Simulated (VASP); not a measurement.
# HC18Cl in VASP: notebook, part 2 of 2

VASP 6.6.1.

## (5) Single point, PBE

INCAR

```
SYSTEM = HC18Cl
PREC     = Accurate       ! precision mode
ENCUT    = 520            ! plane-wave cutoff, eV
EDIFF    = 1E-6           ! SCF threshold, eV
ISMEAR   = 0              ! smearing method
SIGMA    = 0.02           ! smearing width, eV
LREAL    = Auto         
LASPH    = .True.         ! aspherical terms in the spheres
NELM     = 80             ! most SCF steps
ALGO     = Normal         ! electronic algorithm
ISIF     = 2              ! what is computed and relaxed
LWAVE    = .False.        ! write WAVECAR
LCHARG   = .False.        ! write CHGCAR
GGA      = PE             ! functional
NBANDS   = 56             ! bands
```

KPOINTS

```
Automatic mesh
0
Gamma
  2 2 1
  0 0 0
```

POSCAR

```
HC18Cl
1.0
    7.3980000000      0.0000000000      0.0000000000
   -3.6990000000      6.4068560000      0.0000000000
    0.0000000000      0.0000000000     13.0000000000
C Cl H
18 1 1
Direct
   -0.0029730258      0.0037160192      0.0732126923
    0.2198382327      0.1167564871      0.0733894615
   -0.0028577105      0.3371713052      0.0730648462
    0.2198506254      0.4504227971      0.0731664615
   -0.0027547662      0.6704923601      0.0731480769
    0.2199338174      0.7835710682      0.0731405385
    0.3305845510      0.0037411485      0.0731842308
    0.5532927257      0.1169085118      0.0730747692
    0.3305948863      0.3372849335      0.0734599231
    0.5534509517      0.4503606761      0.0732108462
    0.3305929102      0.6706308055      0.0731314615
    0.5533122464      0.7836701808      0.0731573846
    0.6638766438      0.0038741311      0.0731088462
    0.8865343290      0.1169072631      0.0730947692
    0.6639324199      0.3371851966      0.0730788462
    0.8866002610      0.4502670264      0.0730826923
    0.6639395642      0.6705774252      0.0731674615
    0.8866222766      0.7835392274      0.0731630000
    1.3061060201      0.2811939273      0.3685663846
    1.3046649454      0.2785261601      0.2690131538
```

Potentials or basis: VASP PAW PBE potentials, release 64 (C, Cl, H).

Run with:

```bash
$ cat potpaw_PBE.64/C/POTCAR potpaw_PBE.64/Cl/POTCAR potpaw_PBE.64/H/POTCAR > POTCAR
$ mpirun -np 1 vasp_std > vasp.out
```

OUTCAR:

```text
SYSTEM = HC18Cl
   PREC = Accurate
   ENCUT = 520
   EDIFF = 1E-6
   ISMEAR = 0
   LREAL = Auto
   LASPH = .True.
   NELM = 80
   ISIF = 2
   GGA = PE

 ion  position               nearest neighbor table
   1  0.997  0.004  0.073-  18 1.41   2 1.43  14 1.43
   2  0.220  0.117  0.073-   9 1.41   1 1.43   7 1.43
   3  0.997  0.337  0.073-  14 1.41   4 1.43  16 1.43
   4  0.220  0.450  0.073-  11 1.41   3 1.43   9 1.43
   5  0.997  0.670  0.073-  16 1.41   6 1.43  18 1.43
   6  0.220  0.784  0.073-   7 1.41   5 1.43  11 1.43
[... 10 lines left out ...]
  17  0.664  0.671  0.073-  10 1.41  18 1.43  12 1.43
  18  0.887  0.784  0.073-   1 1.41  17 1.43   5 1.43
  19  0.306  0.281  0.369-  20 1.29
  20  0.305  0.279  0.269-  19 1.29

  LATTYP: Found a hexagonal cell.
 ALAT       =     7.3980000000
 C/A-ratio  =     1.7572316842

  Lattice vectors:

 A1 = (   7.3980000000,   0.0000000000,   0.0000000000)
 A2 = (  -3.6990000000,   6.4068560000,   0.0000000000)
 A3 = (   0.0000000000,   0.0000000000,  13.0000000000)

Analysis of symmetry for initial positions (statically):
=====================================================================
 Subroutine PRICEL returns:
 Original cell was already a primitive cell.

 Routine SETGRP: Setting up the symmetry group for a
 hexagonal supercell.

 Subroutine GETGRP returns: Found  1 space group operations
 (whereof  1 operations were pure point group operations)
 out of a pool of 24 trial point group operations.

The static configuration has the point symmetry C_1 .

Analysis of symmetry for dynamics (positions and initial velocities):
=====================================================================
 Subroutine PRICEL returns:
 Original cell was already a primitive cell.

 Routine SETGRP: Setting up the symmetry group for a
 hexagonal supercell.

 Subroutine GETGRP returns: Found  1 space group operations
 (whereof  1 operations were pure point group operations)
 out of a pool of 24 trial point group operations.

The dynamic configuration has the point symmetry C_1 .

 Subroutine INISYM returns: Found  1 space group operations
 (whereof  1 operations are pure point group operations),
 and found     1 'primitive' translations

----------------------------------------------------------------------------------------

                                     Primitive cell

  volume of cell :     616.1730

  direct lattice vectors                    reciprocal lattice vectors
     7.398000000  0.000000000  0.000000000     0.135171668  0.078041398  0.000000000
    -3.699000000  6.406856000  0.000000000     0.000000000  0.156082796  0.000000000
     0.000000000  0.000000000 13.000000000     0.000000000  0.000000000  0.076923077

  length of vectors
     7.398000000  7.398000054 13.000000000     0.156082797  0.156082796  0.076923077

  position of ions in fractional coordinates (direct lattice)
     0.997026974  0.003716019  0.073212692
     0.219838233  0.116756487  0.073389461
     0.997142289  0.337171305  0.073064846
     0.219850625  0.450422797  0.073166462
     0.997245234  0.670492360  0.073148077
     0.219933817  0.783571068  0.073140538
[... 61 lines left out ...]

 Found      4 irreducible k-points:

 Following reciprocal coordinates:
            Coordinates               Weight
  0.000000  0.000000  0.000000      1.000000
  0.500000  0.000000  0.000000      1.000000
  0.000000  0.500000  0.000000      1.000000
  0.500000  0.500000  0.000000      1.000000
   k-points           NKPTS =      4   k-points in BZ     NKDIM =      4   number of bands    NBANDS=     56
   number of dos      NEDOS =    301   number of ions     NIONS =     20
   total plane-waves  NPLWV = 307328
   dimension x,y,z NGX =    56 NGY =   56 NGZ =   98
   dimension x,y,z NGXF=   112 NGYF=  112 NGZF=  196
   ions per type =              18   1   1
   NGX,Y,Z   is equivalent  to a cutoff of  12.58, 12.58, 12.53 a.u.
   NGXF,Y,Z  is equivalent  to a cutoff of  25.17, 25.17, 25.06 a.u.
 SYSTEM =  HC18Cl
   PREC   = accura    normal or accurate (medium, high low for compatibility)
   ISTART =      0    job   : 0-new  1-cont  2-samecut
   ICHARG =      2    charge: 1-file 2-atom 10-const
   ISPIN  =      1    spin polarized calculation?
   LNONCOLLINEAR =      F non collinear calculations
   LSORBIT =      F    spin-orbit coupling
   LASPH  =      T    aspherical Exc in radial PAW
   ENCUT  =  520.0 eV  38.22 Ry    6.18 a.u.  13.76 13.76 24.17*2*pi/ulx,y,z
   NELM   =     80;   NELMIN=  2; NELMDL= -5     # of ELM steps
   EDIFF  = 0.1E-05   stopping-criterion for ELM
   LREAL  =      T    real-space projection
   EDIFFG = 0.1E-04   stopping-criterion for IOM
   NSW    =      0    number of steps for IOM
   IBRION =     -1    ionic relax: 0-MD 1-quasi-New 2-CG
   NFREE  =      0    steps in history (QN), initial steepest desc. (CG)
   ISIF   =      2    stress and relaxation
   ISYM   =      2    0-nonsym 1-usesym 2-fastsym
   POTIM  = 0.5000    time-step for ionic-motion
   TEBEG  =    0.0;   TEEND  =   0.0 temperature during run
   PSTRESS=    0.0 pullay stress
   NELECT =      80.0000    total number of electrons
   NUPDOWN=      -1.0000    fix difference up-down
   EMIN   =  10.00;   EMAX   =-10.00  energy-range for DOS
   EFERMI =   0.00;   METHOD = LEGACY
   ISMEAR =     0;   SIGMA  =   0.02  broadening in eV -4-tet -1-fermi 0-gaus
   EFERMI_NEDOS =   21; number of points for ismear=-14 and -15
   IALGO  =     38    algorithm
   IMIX   =      4    mixing-type and parameters
     AMIX     =   0.40;   BMIX     =  1.00
     AMIX_MAG =   1.60;   BMIX_MAG =  1.00
  volume/ion in A,a.u.               =      30.81       207.91
  Fermi-wavevector in a.u.,A,eV,Ry     =   0.828967  1.566521  9.349739  0.687186
  Thomas-Fermi vector in A             =   1.941434
   LORBIT       =      0    0 simple, 1 ext, 2 COOP (PROOUT), +10 PAW based schemes
   GGA     = PE    functional components
   LHFCALC =     F    Hartree Fock is set to
   AEXX    =    0.0000 exact exchange contribution
   IVDW    =     0    specifies the selected vdW correction
   LEPSILON=     F    determine dielectric tensor
   LRPA    =     F    only Hartree local field effects (RPA)
 non-spin polarized calculation
 Gauss-broadening in eV      SIGMA  =   0.02
  energy-cutoff  :      520.00
  volume of cell :      616.17
 maximum number of plane-waves:     16651
 NGX is ok and might be reduce to    56

 number of electron      80.0000001 magnetization

 Free energy of the ion-electron system (eV)
  ---------------------------------------------------
  ext. energy  EPLUGINS =         0.00000000
  ---------------------------------------------------
  free energy    TOTEN  =      -171.73545085 eV

  energy without entropy =     -171.73545085  energy(sigma->0) =     -171.73545085

 E-fermi :  -1.8988     XC(G=0):  -3.9789

 val. band max:       -1.9727574669   @ k =   0.0000   0.0000   0.0000
 cond. band min:      -1.8247904339   @ k =   0.0000   0.0000   0.0000
 fundamental gap:      0.1479670329
 Fermi energy:        -1.8987761701

 k-point     1 :       0.0000    0.0000    0.0000
  band No.  band energies     occupation
      1     -21.4219      2.00000
      2     -18.8648      2.00000
      3     -18.8457      2.00000
      4     -18.8371      2.00000
      5     -18.8305      2.00000
      6     -18.8295      2.00000
[... 209 lines left out ...]
     51       3.8322      0.00000
     52       3.8971      0.00000
 [bands above 52 left out]

------------------------ aborting loop because EDIFF is reached ----------------------------------------

  FORCE on cell =-STRESS in cart. coord.  units (eV):
  Direction    XX          YY          ZZ          XY          YZ          ZX
  --------------------------------------------------------------------------------------
  -------------------------------------------------------------------------------------
  Total        6.0261411     -2.9701918     -0.3402479     -1.2667772     -0.0098590     -0.0060544
  in kB       15.6692148     -7.7231138     -0.8847151     -3.2938831     -0.0256355     -0.0157427
  external PRESSURE =       2.3537953 kB  Pullay stress =       0.0000000 kB

 VOLUME and BASIS-vectors are now :
 -----------------------------------------------------------------------------
  energy-cutoff  :      520.00
  volume of cell :      616.17
      direct lattice vectors                 reciprocal lattice vectors
     7.398000000  0.000000000  0.000000000     0.135171668  0.078041398  0.000000000
    -3.699000000  6.406856000  0.000000000     0.000000000  0.156082796  0.000000000
     0.000000000  0.000000000 13.000000000     0.000000000  0.000000000  0.076923077

 POSITION                                       TOTAL-FORCE (eV/Angst)
 -----------------------------------------------------------------------------------
      7.36226      0.02381      0.95176        -0.001084      0.013287      0.001742
      1.19448      0.74804      0.95406         0.000524     -0.016482     -0.000595
      6.12966      2.16021      0.94984        -0.005551      0.004071      0.002112
     -0.03966      2.88579      0.95116         0.018820     -0.012265     -0.000494
      4.89747      4.29575      0.95092        -0.006593      0.012073     -0.000396
     -1.27136      5.02023      0.95083        -0.001576     -0.005951     -0.000937
[... 12 lines left out ...]
      1.22444      1.80157      4.79136        -0.000533     -0.003289     -0.149602
      1.22364      1.78448      3.49717        -0.000358      0.001212      0.146501
 -----------------------------------------------------------------------------------
    total drift:                               -0.000556      0.016201      0.052025

  FREE ENERGIE OF THE ION-ELECTRON SYSTEM (eV)
  ---------------------------------------------------
  free  energy   TOTEN  =      -171.7354508532 eV

  energy  without entropy=     -171.7354508467  energy(sigma->0) =     -171.73545085
```

Run time: 5.5 min. Hardware: 1 thread of Intel Xeon Platinum 8375C at 2.90GHz (Ice Lake), shared host; peak memory 0.64 GiB.

Results:

```
Free energy            : -171.7355 eV
Largest force          : 0.150 eV/Å
Band gap on the k mesh : 0.15 eV
```

Forces on the atoms (eV/Å):
```
C   -0.001  0.013  0.002
C    0.001 -0.016 -0.001
C   -0.006  0.004  0.002
C    0.019 -0.012  0.000
C   -0.007  0.012  0.000
C   -0.002 -0.006 -0.001
C   -0.016  0.005 -0.002
C    0.005  0.003  0.005
C   -0.014  0.011  0.001
C    0.010  0.002 -0.001
C   -0.007 -0.001  0.001
C    0.009 -0.014  0.005
C   -0.001  0.010  0.000
C    0.011 -0.007  0.000
C   -0.007  0.004  0.001
C    0.008  0.003 -0.005
C   -0.013  0.001 -0.004
C    0.011 -0.008  0.001
Cl  -0.001 -0.003 -0.150
H    0.000  0.001  0.147
```

Levels at points of the mesh, in eV from the valence-band top:
```
           k point  band 36  band 37  band 38  band 39  band 40  band 41  band 42  band 43  band 44  band 45
(0.00, 0.00, 0.00)    -3.21    -3.15    -2.79    -0.03     0.00     0.15     0.16     3.21     4.32     4.57
(0.50, 0.00, 0.00)    -2.64    -2.61    -2.54    -2.52    -2.31     1.78     2.46     2.51     2.66     2.69
(0.00, 0.50, 0.00)    -2.62    -2.59    -2.58    -2.56    -2.20     1.60     2.56     2.59     2.62     2.64
(0.50, 0.50, 0.00)    -2.62    -2.59    -2.55    -2.53    -2.35     1.85     2.48     2.53     2.63     2.66
```

Caveat: the k points lie up to 0.49 Å⁻¹ apart; there is no dipole correction, which matters where the two faces differ.

## (6) Summary

```tsv
cell	gap on the mesh (eV)	largest force (eV/Å)
as given, atomic positions A	0.15	0.12
as given, atomic positions B	0.15	0.12
as given, atomic positions C	0.15	0.13
as given, atomic positions D	0.15	0.15
```

Alike in all rows: task single point; level PBE; potentials or basis VASP PAW PBE potentials, release 64 (C, Cl, H); no spin polarisation; k mesh 2 × 2 × 1; cutoff (eV) 520; smearing gaussian 0.02 eV.

Caveats: all runs use coarse meshes; there is no dipole correction, which matters where the two faces differ.

Absolute energies hang on the potentials; compare differences alone.
